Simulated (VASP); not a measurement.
# TiGa6 (Pm-3m) in VASP: a series of runs

TiGa6 is run at these levels: PBE; tasks: single point.

Program: VASP 6.6.1. These are calculated values, not measurements. Logs are shortened: lines on timing, memory, paths and dates and some standing lists are left out, and cuts for length are marked.

**1. The cell of the first run**

It takes space group Pm-3m (No. 221, cubic). The conventional cell has a = 5.983 Å, b = 5.983 Å, c = 5.983 Å, α = 90.00°, β = 90.00°, γ = 90.00°. Ti (site symmetry m-3m) has 24 Ga at 4.39 Å and 6 Ti at 5.98 Å within 6.0 Å. Ga (site symmetry 4mm) has 5 Ga at 2.33 to 2.58 Å within 3.1 Å.

The cell was generated, and may not be a known phase.

**2. Single point, PBE**

File INCAR:

```
SYSTEM = TiGa6
PREC = Accurate
ENCUT = 500
EDIFF = 1E-6
ISMEAR = 0
SIGMA = 0.2
LREAL = .FALSE.
LASPH = .TRUE.
NELM = 120
ALGO = Normal
ISIF = 2
LWAVE = .FALSE.
LCHARG = .TRUE.
GGA = PE
LELF = .TRUE.
LVHAR = .TRUE.
NBANDS = 54
GGA_COMPAT = .FALSE.
```

File KPOINTS:

```
Automatic mesh
0
G
  3 3 3
  0 0 0
```

File POSCAR:

```
TiGa6
1.0
    5.9832095902      0.0000000000      0.0000000000
    0.0000000000      5.9832095902      0.0000000000
    0.0000000000      0.0000000000      5.9832095902
Ti Ga
1 6
Direct
    0.5000000000      0.5000000000      0.5000000000
    0.6947675601      0.0000000000      0.0000000000
    0.3052324399      0.0000000000      0.0000000000
    0.0000000000      0.6947675601      0.0000000000
    0.0000000000      0.3052324399      0.0000000000
    0.0000000000      0.0000000000      0.6947675601
    0.0000000000      0.0000000000      0.3052324399
```

Potentials or basis: VASP PAW PBE potentials, release 64 (Ti_sv, Ga_d).

The run is started by

```sh
$ cat potpaw_PBE.64/Ti_sv/POTCAR potpaw_PBE.64/Ga_d/POTCAR > POTCAR
$ mpirun -np 1 vasp_std > vasp.out
```

OUTCAR:

```text
SYSTEM = TiGa6
   PREC = Accurate
   ENCUT = 500
   EDIFF = 1E-6
   ISMEAR = 0
   LREAL = .FALSE.
   LASPH = .TRUE.
   NELM = 120
   ISIF = 2
   GGA = PE

 ion  position               nearest neighbor table
   1  0.500  0.500  0.500-
   2  0.695  0.000  0.000-   3 2.33   4 2.58   5 2.58   6 2.58   7 2.58
   3  0.305  0.000  0.000-   2 2.33   4 2.58   5 2.58   6 2.58   7 2.58
   4  0.000  0.695  0.000-   5 2.33   3 2.58   2 2.58   6 2.58   7 2.58
   5  0.000  0.305  0.000-   4 2.33   3 2.58   2 2.58   6 2.58   7 2.58
   6  0.000  0.000  0.695-   7 2.33   3 2.58   4 2.58   5 2.58   2 2.58
   7  0.000  0.000  0.305-   6 2.33   3 2.58   4 2.58   5 2.58   2 2.58

  LATTYP: Found a simple cubic cell.
 ALAT       =     5.9832095902

  Lattice vectors:

 A1 = (   5.9832095902,   0.0000000000,   0.0000000000)
 A2 = (   0.0000000000,   5.9832095902,   0.0000000000)
 A3 = (   0.0000000000,   0.0000000000,   5.9832095902)

Analysis of symmetry for initial positions (statically):
=====================================================================
 Subroutine PRICEL returns:
 Original cell was already a primitive cell.

 Routine SETGRP: Setting up the symmetry group for a
 simple cubic supercell.

 Subroutine GETGRP returns: Found 48 space group operations
 (whereof 48 operations were pure point group operations)
 out of a pool of 48 trial point group operations.

The static configuration has the point symmetry O_h .

Analysis of symmetry for dynamics (positions and initial velocities):
=====================================================================
 Subroutine PRICEL returns:
 Original cell was already a primitive cell.

 Routine SETGRP: Setting up the symmetry group for a
 simple cubic supercell.

 Subroutine GETGRP returns: Found 48 space group operations
 (whereof 48 operations were pure point group operations)
 out of a pool of 48 trial point group operations.

The dynamic configuration has the point symmetry O_h .

 Subroutine INISYM returns: Found 48 space group operations
 (whereof 48 operations are pure point group operations),
 and found     1 'primitive' translations

----------------------------------------------------------------------------------------

                                     Primitive cell

  volume of cell :     214.1917

  direct lattice vectors                    reciprocal lattice vectors
     5.983209590  0.000000000  0.000000000     0.167134376  0.000000000  0.000000000
     0.000000000  5.983209590  0.000000000     0.000000000  0.167134376  0.000000000
     0.000000000  0.000000000  5.983209590     0.000000000  0.000000000  0.167134376

  length of vectors
     5.983209590  5.983209590  5.983209590     0.167134376  0.167134376  0.167134376

  position of ions in fractional coordinates (direct lattice)
     0.500000000  0.500000000  0.500000000
     0.694767560  0.000000000  0.000000000
     0.305232440  0.000000000  0.000000000
     0.000000000  0.694767560  0.000000000
     0.000000000  0.305232440  0.000000000
     0.000000000  0.000000000  0.694767560
     0.000000000  0.000000000  0.305232440

  ion indices of the primitive-cell ions
   primitive index   ion index
                 1           1
                 2           2
                 3           3
                 4           4
                 5           5
                 6           6
                 7           7

----------------------------------------------------------------------------------------

 KPOINTS: Automatic mesh

Automatic generation of k-mesh.
 Grid dimensions read from file:
 generate k-points for:    3    3    3

 Generating k-lattice:

  Cartesian coordinates                     Fractional coordinates (reciprocal lattice)
     0.055711459  0.000000000  0.000000000     0.333333333  0.000000000  0.000000000
     0.000000000  0.055711459  0.000000000     0.000000000  0.333333333  0.000000000
     0.000000000  0.000000000  0.055711459     0.000000000  0.000000000  0.333333333

  Length of vectors
     0.055711459  0.055711459  0.055711459

  Shift w.r.t. Gamma in fractional coordinates (k-lattice)
     0.000000000  0.000000000  0.000000000

 Subroutine IBZKPT returns following result:
 ===========================================

 Found      4 irreducible k-points:

 Following reciprocal coordinates:
            Coordinates               Weight
  0.000000  0.000000  0.000000      1.000000
  0.333333  0.000000  0.000000      6.000000
  0.333333  0.333333  0.000000     12.000000
  0.333333  0.333333  0.333333      8.000000
   k-points           NKPTS =      4   k-points in BZ     NKDIM =      4   number of bands    NBANDS=     54
   number of dos      NEDOS =    301   number of ions     NIONS =      7
   total plane-waves  NPLWV = 110592
   dimension x,y,z NGX =    48 NGY =   48 NGZ =   48
   dimension x,y,z NGXF=    96 NGYF=   96 NGZF=   96
   ions per type =               1   6
   NGX,Y,Z   is equivalent  to a cutoff of  13.34, 13.34, 13.34 a.u.
   NGXF,Y,Z  is equivalent  to a cutoff of  26.67, 26.67, 26.67 a.u.
 SYSTEM =  TiGa6
   PREC   = accura    normal or accurate (medium, high low for compatibility)
   ISTART =      0    job   : 0-new  1-cont  2-samecut
   ICHARG =      2    charge: 1-file 2-atom 10-const
   ISPIN  =      1    spin polarized calculation?
   LNONCOLLINEAR =      F non collinear calculations
   LSORBIT =      F    spin-orbit coupling
   LASPH  =      T    aspherical Exc in radial PAW
   ENCUT  =  500.0 eV  36.75 Ry    6.06 a.u.  10.91 10.91 10.91*2*pi/ulx,y,z
   NELM   =    120;   NELMIN=  2; NELMDL= -5     # of ELM steps
   EDIFF  = 0.1E-05   stopping-criterion for ELM
   LREAL  =      F    real-space projection
   EDIFFG = 0.1E-04   stopping-criterion for IOM
   NSW    =      0    number of steps for IOM
   IBRION =     -1    ionic relax: 0-MD 1-quasi-New 2-CG
   NFREE  =      0    steps in history (QN), initial steepest desc. (CG)
   ISIF   =      2    stress and relaxation
   ISYM   =      2    0-nonsym 1-usesym 2-fastsym
   POTIM  = 0.5000    time-step for ionic-motion
   TEBEG  =    0.0;   TEEND  =   0.0 temperature during run
   PSTRESS=    0.0 pullay stress
   NELECT =      90.0000    total number of electrons
   NUPDOWN=      -1.0000    fix difference up-down
   EMIN   =  10.00;   EMAX   =-10.00  energy-range for DOS
   EFERMI =   0.00;   METHOD = LEGACY
   ISMEAR =     0;   SIGMA  =   0.20  broadening in eV -4-tet -1-fermi 0-gaus
   EFERMI_NEDOS =   21; number of points for ismear=-14 and -15
   IALGO  =     38    algorithm
   IMIX   =      4    mixing-type and parameters
     AMIX     =   0.40;   BMIX     =  1.00
     AMIX_MAG =   1.60;   BMIX_MAG =  1.00
  volume/ion in A,a.u.               =      30.60       206.49
  Fermi-wavevector in a.u.,A,eV,Ry     =   1.226182  2.317147 20.456648  1.503521
  Thomas-Fermi vector in A             =   2.361192
   LORBIT       =      0    0 simple, 1 ext, 2 COOP (PROOUT), +10 PAW based schemes
   GGA     = PE    functional components
   LHFCALC =     F    Hartree Fock is set to
   AEXX    =    0.0000 exact exchange contribution
   IVDW    =     0    specifies the selected vdW correction
   LEPSILON=     F    determine dielectric tensor
   LRPA    =     F    only Hartree local field effects (RPA)
 non-spin polarized calculation
 Gauss-broadening in eV      SIGMA  =   0.20
  energy-cutoff  :      500.00
  volume of cell :      214.19
 maximum number of plane-waves:      5454
 NGX is ok and might be reduce to    48

 number of electron      89.9999985 magnetization

 Free energy of the ion-electron system (eV)
  ---------------------------------------------------
  ext. energy  EPLUGINS =         0.00000000
  ---------------------------------------------------
  free energy    TOTEN  =       -19.24387036 eV

  energy without entropy =      -18.92068962  energy(sigma->0) =      -19.08227999

 E-fermi :   2.1171     XC(G=0):  -8.3733

 val. band max:        2.1075738644   @ k =   0.3333   0.3333   0.0000
 cond. band min:       2.1694424868   @ k =   0.0000   0.0000   0.0000
 fundamental gap:      0.0618686224
 Fermi energy:         2.1170639857

 k-point     1 :       0.0000    0.0000    0.0000
  band No.  band energies     occupation
      1     -55.9389      2.00000
      2     -32.2195      2.00000
      3     -32.2195      2.00000
      4     -32.2195      2.00000
      5     -13.2297      2.00000
      6     -12.8556      2.00000
[... 46 lines left out ...]
     53       4.0945      0.00000
     54       4.2565      0.00000

 k-point     2 :       0.3333    0.0000    0.0000
  band No.  band energies     occupation
      1     -55.9389      2.00000
      2     -32.2195      2.00000
      3     -32.2195      2.00000
      4     -32.2195      2.00000
      5     -13.1682      2.00000
      6     -12.9392      2.00000
[... 46 lines left out ...]
     53       4.5665      0.00000
     54       5.0301      0.00000

 k-point     3 :       0.3333    0.3333    0.0000
  band No.  band energies     occupation
      1     -55.9389      2.00000
      2     -32.2195      2.00000
      3     -32.2195      2.00000
      4     -32.2195      2.00000
      5     -13.1024      2.00000
      6     -12.9370      2.00000
[... 46 lines left out ...]
     53       4.9085      0.00000
     54       5.4401      0.00000

 k-point     4 :       0.3333    0.3333    0.3333
  band No.  band energies     occupation
      1     -55.9389      2.00000
      2     -32.2195      2.00000
      3     -32.2195      2.00000
      4     -32.2195      2.00000
      5     -13.0384      2.00000
      6     -12.9326      2.00000
[... 46 lines left out ...]
     53       4.9657      0.00000
     54       5.4417      0.00000

------------------------ aborting loop because EDIFF is reached ----------------------------------------

  FORCE on cell =-STRESS in cart. coord.  units (eV):
  Direction    XX          YY          ZZ          XY          YZ          ZX
  --------------------------------------------------------------------------------------
  -------------------------------------------------------------------------------------
  Total        0.6187357      0.6187357      0.6187357     -0.0000000      0.0000000      0.0000000
  in kB        4.6282103      4.6282103      4.6282103     -0.0000000      0.0000000      0.0000000
  external PRESSURE =       4.6282103 kB  Pullay stress =       0.0000000 kB

 VOLUME and BASIS-vectors are now :
 -----------------------------------------------------------------------------
  energy-cutoff  :      500.00
  volume of cell :      214.19
      direct lattice vectors                 reciprocal lattice vectors
     5.983209590  0.000000000  0.000000000     0.167134376  0.000000000  0.000000000
     0.000000000  5.983209590  0.000000000     0.000000000  0.167134376  0.000000000
     0.000000000  0.000000000  5.983209590     0.000000000  0.000000000  0.167134376

 POSITION                                       TOTAL-FORCE (eV/Angst)
 -----------------------------------------------------------------------------------
      2.99160      2.99160      2.99160         0.000000      0.000000      0.000000
      4.15694      0.00000      0.00000         0.013166     -0.000000      0.000000
      1.82627      0.00000      0.00000        -0.013166      0.000000     -0.000000
      0.00000      4.15694      0.00000         0.000000      0.013166     -0.000000
      0.00000      1.82627      0.00000        -0.000000     -0.013166      0.000000
      0.00000      0.00000      4.15694         0.000000     -0.000000      0.013166
      0.00000      0.00000      1.82627        -0.000000      0.000000     -0.013166
 -----------------------------------------------------------------------------------
    total drift:                                0.000000      0.000000      0.000000

  FREE ENERGIE OF THE ION-ELECTRON SYSTEM (eV)
  ---------------------------------------------------
  free  energy   TOTEN  =       -19.2438703576 eV

  energy  without entropy=      -18.9206896210  energy(sigma->0) =      -19.08227999
```

Run time: 1.8 min. Hardware: 1 thread of Intel Xeon (Emerald Rapids), shared host; peak memory 0.33 GiB.

What came out:

```
Free energy            : -19.2439 eV
Pressure               : 0.5 GPa
Largest force          : 0.013 eV/Å
Band gap on the k mesh : zero (bands 45 and 46 overlap by 0.07 eV)
```

Forces on the atoms (eV/Å):
```
Ti   0.000  0.000  0.000
Ga   0.013  0.000  0.000
Ga  -0.013  0.000  0.000
Ga   0.000  0.013  0.000
Ga   0.000 -0.013  0.000
Ga   0.000  0.000  0.013
Ga   0.000  0.000 -0.013
```

**3. Single point, PBE**

This run uses another cell than the first one, of 31.75 Å³/atom.

File INCAR:

```
  ALGO = Normal
  EDIFF = 1E-6
  ENCUT = 500
  GGA = PE
  GGA_COMPAT = F
  ISIF = 2
  ISMEAR = 0
  LASPH = T
  LCHARG = F
  LREAL = F
  LWAVE = F
  NBANDS = 54
  NELM = 120
  PREC = Accurate
  SIGMA = 0.2
```

File KPOINTS:

```
k-points
0
Gamma
  3 3 3
```

File POSCAR:

```
TiGa6
1.0
    6.0570576855      0.0000000000      0.0000000000
    0.0000000000      6.0570576855      0.0000000000
    0.0000000000      0.0000000000      6.0570576855
Ti Ga
1 6
Direct
    0.0000000000      0.0000000000      0.0000000000
    0.5000000000      0.5000000000      0.1955641287
    0.5000000000      0.5000000000      0.8044358713
    0.1955641287      0.5000000000      0.5000000000
    0.8044358713      0.5000000000      0.5000000000
    0.5000000000      0.1955641287      0.5000000000
    0.5000000000      0.8044358713      0.5000000000
```

Potentials or basis: VASP PAW PBE potentials, release 64 (Ti_sv, Ga_d).

The run is started by

```sh
$ cat potpaw_PBE.64/Ti_sv/POTCAR potpaw_PBE.64/Ga_d/POTCAR > POTCAR
$ mpirun -np 1 vasp_std > vasp.out
```

Run time: 68 s. Hardware: 1 thread of Intel Xeon (Emerald Rapids), shared host; peak memory 0.32 GiB.

The run converged. Its results:

- Free energy: -19.2385 eV
- Pressure: -0.6 GPa
- Largest force: 0.049 eV/Å
- Band gap on the k mesh: zero (bands 45 and 46 overlap by 0.06 eV)

Forces on the atoms (eV/Å):
```
Ti   0.000  0.000  0.000
Ga   0.000  0.000 -0.049
Ga   0.000  0.000  0.049
Ga  -0.049  0.000  0.000
Ga   0.049  0.000  0.000
Ga   0.000 -0.049  0.000
Ga   0.000  0.049  0.000
```

Levels at points of the mesh, in eV from the Fermi level:
```csv
k point,band 41,band 42,band 43,band 44,band 45,band 46,band 47,band 48
"(0.00, 0.00, 0.00)",-3.42,-0.05,-0.05,-0.05,0.06,0.06,0.16,0.83
```

The gap in the log of VASP goes by the Fermi energy; the results here count the filled bands.